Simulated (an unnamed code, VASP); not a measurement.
## CdSe in VASP and in the unnamed code

```xyz
4
Lattice="4.0194 0.0000 0.0000 -2.0097 3.4809 0.0000 0.0000 0.0000 6.6587" Properties=species:S:1:pos:R:3 pbc="T T T"
Cd    0.0000    0.0000    0.0000
Cd    0.0000    0.0000    3.3294
Se    0.0000    2.3206    1.6647
Se    2.0097    1.1603    4.9940
```

Alike in both runs: task single point; functional r2SCAN; k mesh 12 × 12 × 4; occupations fermi-dirac, width 0.02 eV; no spin polarisation.

|  | VASP | unnamed code |
| --- | --- | --- |
| version | VASP 6.6.1 | unnamed code |
| potentials or method | VASP PAW PBE potentials, release 64 (Cd, Se) | plane waves, PAW |
| plane-wave cutoff (eV) | 520 | 500 |
| valence electrons in the cell | 36 | 72 |

|  | VASP | unnamed code | unnamed code less VASP |
| --- | --- | --- | --- |
| pressure (GPa) | 0.3 | 0.0 | -0.37 |
| traceless stress, the component that is largest in VASP (GPa) | 0.04 | 0.05 | +0.011 |

VASP's potentials were made for PBE, not for r2SCAN. VASP's potentials hold 36 valence electrons a cell and the unnamed code's 72, so a difference there can come from the potentials and not from the codes.

How long it took:

|  | VASP | unnamed code |
| --- | --- | --- |
| wall time | not given | 14 s |
| run on | 1 core | 2 threads |
| processor | AMD EPYC 9R14 (Zen 4) | Arm Neoverse V2 |
| launch command | `mpirun -np 1 vasp_std > vasp.out` | `dft run input.yaml --threads 2 --pin off --max-ram 2764MiB --backend cpu --events-out ev --progress --plain --runs-dir out` |

Each time is that of a single run on a host shared with other jobs, which can slow it. A time includes anything else that the run computed. The unnamed code was a development build.
